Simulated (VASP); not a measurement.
Write the native input for VASP 6.6.1 that does the following.

```yaml
Task: single point
Functional: B3LYP
Potentials_or_basis: VASP PAW PBE potentials, release 64 (H_h, Pb_d, N_h, O_h)
Cutoff: 1000 eV
k_mesh: 3 × 3 × 2
Occupations: fermi-dirac, width 0.05 eV
Spin: no spin polarisation
Dipole_correction: no
Grid_for_exact_exchange_PRECFOCK: Normal
Further_INCAR_settings: ALGO = Normal; EDIFF = 1e-06; NBANDS = 31
Share_of_exact_exchange: 0.2
```

HPbNO4:

```
H Pb N O
1.0
     4.19923    0.11117    0.16817
     1.91600    3.89132    0.12568
     1.76085    1.25259    6.37266
H Pb N O
1 1 1 4
Cartesian
  6.1559 3.5396 4.2374
  3.9410 4.7367 5.7714
  2.1622 1.5295 2.0021
  6.1170 3.6060 5.2180
  2.2525 1.0554 0.8130
  2.1821 0.7481 2.9790
  2.0545 2.7723 2.1460
```

One way to write it, as run:

POSCAR

```
HPbNO4
1.0
    4.1992300000      0.1111700000      0.1681700000
    1.9160000000      3.8913200000      0.1256800000
    1.7608500000      1.2525900000      6.3726600000
H Pb N O
1 1 1 4
Direct
    0.8914500000      0.6820200000      0.6279600000
    0.1442600000      0.9287200000      0.8835200000
    0.2567000000      0.2886100000      0.3017100000
    0.8310800000      0.6505600000      0.7840500000
    0.3869400000      0.2238000000      0.1129500000
    0.3110400000      0.0357600000      0.4585600000
    0.0772600000      0.6063300000      0.3227500000
```

INCAR.step1

```
SYSTEM = HPbNO4
PREC = Accurate ; ENCUT = 1000
EDIFF = 1E-5 ; ISMEAR = -1
SIGMA = 0.05 ; LREAL = .FALSE.
LASPH = .TRUE. ; NELM = 120
ALGO = Normal ; ISIF = 2
LWAVE = .TRUE. ; LCHARG = .FALSE.
NBANDS = 31 ; GGA = PE
GGA_COMPAT = .FALSE.
```

INCAR.step2

```
SYSTEM = HPbNO4
PREC = Accurate ; ENCUT = 1000
EDIFF = 1E-6 ; ISMEAR = -1
SIGMA = 0.05 ; LREAL = .FALSE.
LASPH = .TRUE. ; NELM = 120
ALGO = Normal ; ISIF = 2
LWAVE = .FALSE. ; LCHARG = .FALSE.
GGA = B3 ; LHFCALC = .TRUE.
AEXX = 0.2 ; AGGAX = 0.72
AGGAC = 0.81 ; ALDAC = 0.19
PRECFOCK = Normal ; NBANDS = 31
ISTART = 1 ; GGA_COMPAT = .FALSE.
```

KPOINTS

```
Automatic mesh
0
G
  3 3 2
  0 0 0
```

Potentials or basis: VASP PAW PBE potentials, release 64 (H_h, Pb_d, N_h, O_h).

Launch:

```console
$ cat potpaw_PBE.64/H_h/POTCAR potpaw_PBE.64/Pb_d/POTCAR potpaw_PBE.64/N_h/POTCAR potpaw_PBE.64/O_h/POTCAR > POTCAR
$ cp INCAR.step1 INCAR
$ mpirun -np 1 vasp_std > vasp.out
$ cp INCAR.step2 INCAR
$ mpirun -np 1 vasp_std > vasp.out
```

It gave:

* Pressure: -1.6 GPa
* Largest force: 0.895 eV/Å
* Band gap on the k mesh: 4.49 eV

Caveat: the k points lie up to 0.57 Å⁻¹ apart; the PAW data sets were made with another functional, which shifts forces and pressure a little; spin-orbit coupling is left out, which moves the levels of the heavy elements.

Wall time 60 min on 1 thread of Intel(R) Xeon(R) Platinum 8259CL CPU @ 2.50GHz (Skylake/Cascade Lake), with other jobs on the host, peak memory 0.56 GiB.
